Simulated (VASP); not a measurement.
Set up this calculation in VASP 6.6.1, as the native input.

```yaml
Task: single point
Functional: PBE
Potentials_or_basis: VASP PAW PBE potentials, release 64 (Si, C)
Cutoff: 600 eV
k_mesh: 4 × 4 × 3
Occupations: gaussian, width 0.2 eV
Spin: no spin polarisation
Dipole_correction: no
Further_INCAR_settings: ALGO = Normal; EDIFF = 1e-06; NBANDS = 21
```

The structure of SiC5 lies in POSCAR:

```
SiC5
1.0
    2.3946019619     -2.9294798724      0.0000000000
    2.3946019619      2.9294798724      0.0000000000
    0.0000000000      0.0000000000      4.3438363932
Si C
1 5
Direct
    0.5000000000      0.5000000000      0.0000000000
    0.0000000000      0.5000000000      0.5000000000
    0.5000000000      0.0000000000      0.5000000000
    0.1215914982      0.8784085018      0.5000000000
    0.8784085018      0.1215914982      0.5000000000
    0.5000000000      0.5000000000      0.5000000000
```

The cell was generated, and may not be a known phase.

The input as run:

INCAR

```
SYSTEM = SiC5
ALGO = Normal ; EDIFF = 1E-6
ENCUT = 600 ; GGA = PE
GGA_COMPAT = .False. ; ISIF = 2
ISMEAR = 0 ; LASPH = .True.
LCHARG = .False. ; LREAL = .False.
LWAVE = .False. ; NBANDS = 21
NELM = 120 ; PREC = Accurate
SIGMA = 0.2
```

KPOINTS

```
k-points
0
Gamma
  4 4 3
  0 0 0
```

Potentials or basis: VASP PAW PBE potentials, release 64 (Si, C).

Launch:

```console
$ cat potpaw_PBE.64/Si/POTCAR potpaw_PBE.64/C/POTCAR > POTCAR
$ mpirun -np 1 vasp_std > vasp.out
```

It gave:

* Pressure: -0.3 GPa
* Largest force: 0.009 eV/Å
* Band gap on the k mesh: zero (bands 12 and 13 overlap by 0.94 eV)

Caveat: the k points lie up to 0.48 Å⁻¹ apart, too coarse for converged energies and pressures of a metal.

It took 17 s on 1 thread of Intel Xeon 8481C (shared host), peak memory 0.18 GiB.
